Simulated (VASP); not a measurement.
# HW16S32 (a cell with a defect) in VASP: further runs, part 3 of 3

VASP 6.6.1. Earlier steps stand in the parts before.

## 4. Single point, PBE, collinear spin

INCAR reads:

```
ALGO     = Normal         # electronic algorithm
EDIFF    = 1E-6           # SCF threshold, eV
ENCUT    = 520            # plane-wave cutoff, eV
GGA      = PE             # functional
ISIF     = 2              # what is computed and relaxed
ISMEAR   = 0              # smearing method
ISPIN    = 2              # spin polarisation
LASPH    = True           # aspherical terms in the spheres
LCHARG   = True           # write CHGCAR
LELF     = True           # ELF
LMAXMIX  = 4              # l up to which the mixer works
LORBIT   = 11             # projections on sites
LREAL    = Auto         
LUSENCCL = False        
LVHAR    = True         
LWAVE    = False          # write WAVECAR
MAGMOM   = 0 0 0 0 0 0 0 0 0 0 0 0 0 0 0 0 0 0 0.2 0 0 0 0 0 0.2 0 0 0 0 0 0 0 0 0 0 0 0 0 0 0 0 0.2 0 0 0 0 0 0 0.2 # initial moments
NBANDS   = 242            # bands
NELM     = 150            # most SCF steps
PREC     = Accurate       # precision mode
SIGMA    = 0.05           # smearing width, eV
```

KPOINTS reads:

```
k-points
0
Gamma
  2 1 1
```

POSCAR reads:

```
HW16S32
1.0
   -3.1580000000     -5.4698160000     -0.0000010000
    9.4740000000     -5.4698160000      0.0000000000
    0.0000000000      1.8232720000     12.3266670000
W S H
16 32 1
Direct
    0.0042831395      0.0014109470      0.0005355143
    0.5034999794      0.0011753739      0.0007869317
    0.2512838319      0.2517292946      0.0015278296
    0.3772795251      0.1256786095      0.5030383365
    0.7529983090      0.2519098635      0.0006236264
    0.8773583541      0.1260310168      0.5028483326
    0.5042494597      0.5007314714     -0.0012212089
    0.6277678629      0.3760443761      0.5034843405
    0.0058115823      0.5009489108      0.0007962232
    0.1272289813      0.3758078726      0.5034470636
    0.7548965420      0.7510518862      0.0003824491
    0.8771764783      0.6259079265      0.5030180445
    0.2547910155      0.7504945213      0.0004199647
    0.3769131848      0.6259167350      0.5032917132
    0.1271666691      0.8756004164      0.5026260763
    0.6271882724      0.8757738133      0.5025936876
    0.0950535955      0.0318343172      0.3749931585
    0.5951535123      0.0319998446      0.3750251033
    0.3458217958      0.2818668215      0.3759093463
    0.4708170308      0.1574687658      0.8733700285
    0.8453686930      0.2823444953      0.3752640745
    0.9711803273      0.1575482069      0.8728076445
    0.5945756799      0.5319473575      0.3752958121
    0.7232361963      0.4082750810      0.8725043340
    0.0949003937      0.5320052271      0.3757331679
    0.2220892591      0.4069021599      0.8724862558
    0.8449374962      0.7817862274      0.3748316070
    0.9722177630      0.6576577585      0.8724582802
    0.3450499094      0.7815954613      0.3749522702
    0.4729728311      0.6566892293      0.8722424677
    0.2218921232      0.9070949902      0.8729334991
    0.7220965876      0.9074412474      0.8732349836
    0.1592022363      0.0530286506      0.6306120218
    0.6595484608      0.0531298110      0.6305763962
    0.4095399992      0.3031222292      0.6312272703
    0.5356462135      0.1782923407      0.1286522679
    0.9097591029      0.3031657197      0.6310873979
    0.0337071725      0.1786499138      0.1290175650
    0.6594304565      0.5536954869      0.6309685572
    0.7865087535      0.4285865916      0.1285103850
    0.1592098017      0.5532803359      0.6312857689
    0.2699745498      0.4247326024      0.1333304035
    0.9093819517      0.8033745153      0.6305437057
    0.0364082143      0.6792938541      0.1285386465
    0.4092888363      0.8035376420      0.6306106225
    0.5368421382      0.6777373147      0.1276837457
    0.2860724619      0.9279667267      0.1286497092
    0.7866374325      0.9284107863      0.1282051581
    0.1577550655      0.3880022631      0.2201198958
```

On the command line:

```bash
cat potpaw_PBE.64/W_sv/POTCAR potpaw_PBE.64/S/POTCAR potpaw_PBE.64/H/POTCAR > POTCAR
mpirun -np 1 vasp_std > vasp.out
```

Wall time 4.1 min (1 × NVIDIA H100 80GB with 1 thread of AMD EPYC 7R13 (Zen 3), shared host); peak memory 2.1 GiB.

It converged, with:

```
Free energy                                           : -378.6622 eV
Pressure                                              : 3.9 GPa
Largest force                                         : 0.072 eV/Å
Net moment                                            : 0.00 μB per cell
Valence electrons inside the program's atomic spheres : W 12.03, 12.04, 12.02, 12.05 (each value once); S 3.73, 3.72 (each value once); H 0.54
```

Forces in eV/Å, atoms in the order of the input:
```
W   -0.008  0.003 -0.004
W    0.003 -0.004  0.000
W   -0.039  0.021 -0.012
W    0.000  0.003  0.005
W    0.002 -0.008 -0.004
W   -0.001  0.000  0.002
W    0.010  0.010 -0.001
W    0.001 -0.005 -0.001
W    0.013  0.000 -0.020
W    0.011  0.002  0.005
W    0.004 -0.003  0.003
W   -0.006  0.005 -0.001
W   -0.007  0.000  0.003
W   -0.002  0.002  0.002
W    0.000  0.002  0.004
W   -0.001  0.000  0.002
S    0.002 -0.004 -0.003
S   -0.001 -0.003 -0.003
S    0.001 -0.007 -0.005
S    0.002  0.007 -0.006
S   -0.001 -0.002 -0.003
S    0.004  0.003 -0.006
S   -0.002 -0.007  0.002
S   -0.001  0.001 -0.002
S   -0.002 -0.006 -0.004
S   -0.002  0.002  0.000
S   -0.002 -0.004 -0.001
S    0.001  0.002 -0.003
S   -0.001 -0.001  0.001
S    0.001  0.004 -0.001
S    0.005  0.002 -0.003
S    0.003 -0.001 -0.002
S   -0.001 -0.001  0.002
S   -0.001 -0.001  0.001
S   -0.001  0.002  0.000
S    0.006  0.005  0.002
S   -0.001 -0.001  0.001
S    0.006 -0.007 -0.005
S    0.000  0.001  0.001
S    0.002 -0.002  0.006
S    0.000  0.002 -0.001
S    0.017 -0.003  0.070
S   -0.001 -0.001  0.000
S   -0.001  0.001  0.002
S    0.002 -0.001  0.001
S    0.000  0.000  0.003
S   -0.004  0.003  0.002
S   -0.002  0.002  0.000
H   -0.006 -0.011 -0.028
```

Stress tensor (GPa, compression positive):
```
 4.15 -0.48  0.04
-0.48  3.80  0.06
 0.04  0.06  3.67
```

Levels at points of the mesh, in eV from the Fermi level:
Spin up:
| k point | band 206 | band 207 | band 208 | band 209 | band 210 | band 211 |
| --- | --- | --- | --- | --- | --- | --- |
| (0.00, 0.00, 0.00) | -1.73 | -1.70 | -0.55 | 0.23 | 0.79 | 0.86 |
| (0.50, 0.00, 0.00) | -1.33 | -1.32 | -1.29 | -0.23 | 0.64 | 0.66 |
Spin down:
```
           k point  band 206  band 207  band 208  band 209  band 210  band 211
(0.00, 0.00, 0.00)     -1.73     -1.70     -0.55      0.23      0.79      0.86
(0.50, 0.00, 0.00)     -1.33     -1.32     -1.29     -0.23      0.64      0.66
```

Caveat: the k points lie up to 0.58 Å⁻¹ apart; spin-orbit coupling is left out, which moves the levels of the heavy elements.

## 5. Single point, PBE, collinear spin

INCAR reads:

```
PREC = Accurate ; ENCUT = 520
EDIFF = 1E-6 ; ISMEAR = 0
SIGMA = 0.05 ; LREAL = Auto
LASPH = T ; NELM = 150
ALGO = Normal ; ISIF = 2
LWAVE = F ; LCHARG = F
ISPIN = 2 ; MAGMOM = 0 0 0 0 0 0 0 0 0 0 0 0 0 0 0 0 0 0 0.2 0 0 0 0 0 0.2 0 0 0 0 0 0 0 0 0 0 0 0 0 0 0 0 0.2 0 0 0 0 0 0 0.2
LORBIT = 11 ; LMAXMIX = 4
GGA = PE ; NELECT = 416.0
NBANDS = 242 ; LUSENCCL = F
```

KPOINTS reads:

```
Automatic mesh
0
Gamma
  2 1 1
```

POSCAR is that of step 4.

On the command line:

```bash
cat potpaw_PBE.64/W_sv/POTCAR potpaw_PBE.64/S/POTCAR potpaw_PBE.64/H/POTCAR > POTCAR
mpirun -np 1 vasp_std > vasp.out
```

It took 5.5 min on 1 × NVIDIA H100 80GB with 1 thread of AMD EPYC 7R13 (Zen 3), shared host; peak memory 2.1 GiB.

The run converged. Its results:

```
Free energy                                           : -386.2968 eV
Largest force                                         : 0.687 eV/Å
Net moment                                            : 0.38 μB per cell
Site moments                                          : W +0.02, +0.00, +0.01, +0.12, -0.00 (each value once); S +0.00, -0.00, +0.01 (each value once); H +0.03 μB
Valence electrons inside the program's atomic spheres : W 12.01, 12.02, 11.98, 12.03 (each value once); S 3.72, 3.73, 3.71 (each value once); H 0.51
```

Forces on the atoms (eV/Å):
```
W   -0.051  0.041  0.020
W    0.012 -0.035  0.033
W   -0.310 -0.033 -0.135
W   -0.023  0.023  0.000
W    0.016  0.161 -0.022
W   -0.020  0.021  0.000
W    0.068 -0.168  0.369
W    0.022 -0.009 -0.009
W    0.382  0.221 -0.133
W    0.012 -0.007  0.043
W   -0.005  0.056  0.074
W    0.039  0.044 -0.004
W    0.000  0.011  0.069
W   -0.012 -0.048 -0.015
W    0.042 -0.012 -0.004
W    0.001 -0.002  0.016
S    0.004 -0.002  0.047
S   -0.005 -0.001  0.040
S   -0.014  0.003  0.052
S    0.028  0.024  0.034
S   -0.010  0.033  0.062
S    0.016  0.008  0.024
S   -0.009 -0.004  0.036
S    0.010  0.029 -0.044
S    0.015 -0.003  0.056
S   -0.012  0.014  0.123
S   -0.005  0.009  0.048
S   -0.076  0.022  0.053
S   -0.003 -0.005  0.042
S   -0.057  0.023 -0.027
S    0.020 -0.014  0.009
S    0.015  0.002 -0.024
S   -0.005 -0.008 -0.050
S   -0.002 -0.003 -0.036
S   -0.011 -0.007 -0.074
S    0.017 -0.017 -0.010
S   -0.001  0.008 -0.045
S   -0.067  0.046 -0.039
S   -0.015  0.004 -0.038
S    0.092  0.049 -0.127
S    0.008 -0.003 -0.079
S   -0.084  0.206  0.129
S    0.000  0.003 -0.037
S   -0.030 -0.035 -0.032
S   -0.013 -0.007 -0.032
S    0.005 -0.011 -0.046
S   -0.003 -0.015 -0.035
S    0.023  0.023 -0.025
H   -0.004 -0.636 -0.259
```

Levels at points of the mesh, in eV from the Fermi level:
Spin up:
```tsv
k point	band 206	band 207	band 208	band 209	band 210	band 211
(0.00, 0.00, 0.00)	-1.11	-1.10	-0.02	0.46	1.29	1.35
(0.50, 0.00, 0.00)	-0.90	-0.68	-0.68	-0.01	1.14	1.17
```
Spin down:
| k point | band 204 | band 205 | band 206 | band 207 | band 208 | band 209 | band 210 | band 211 | band 212 | band 213 |
| --- | --- | --- | --- | --- | --- | --- | --- | --- | --- | --- |
| (0.00, 0.00, 0.00) | -1.31 | -1.25 | -1.10 | -1.10 | -0.01 | 0.59 | 1.30 | 1.36 | 1.54 | 1.66 |
| (0.50, 0.00, 0.00) | -1.14 | -0.99 | -0.89 | -0.68 | -0.68 | 0.14 | 1.15 | 1.18 | 1.24 | 1.27 |

Caveat: the k points lie up to 0.58 Å⁻¹ apart; the cell carries a net charge on a neutralising background, which shifts energy and pressure; the cell is charged against a uniform background, so pressure and absolute levels hang on convention; spin-orbit coupling is left out, which moves the levels of the heavy elements.
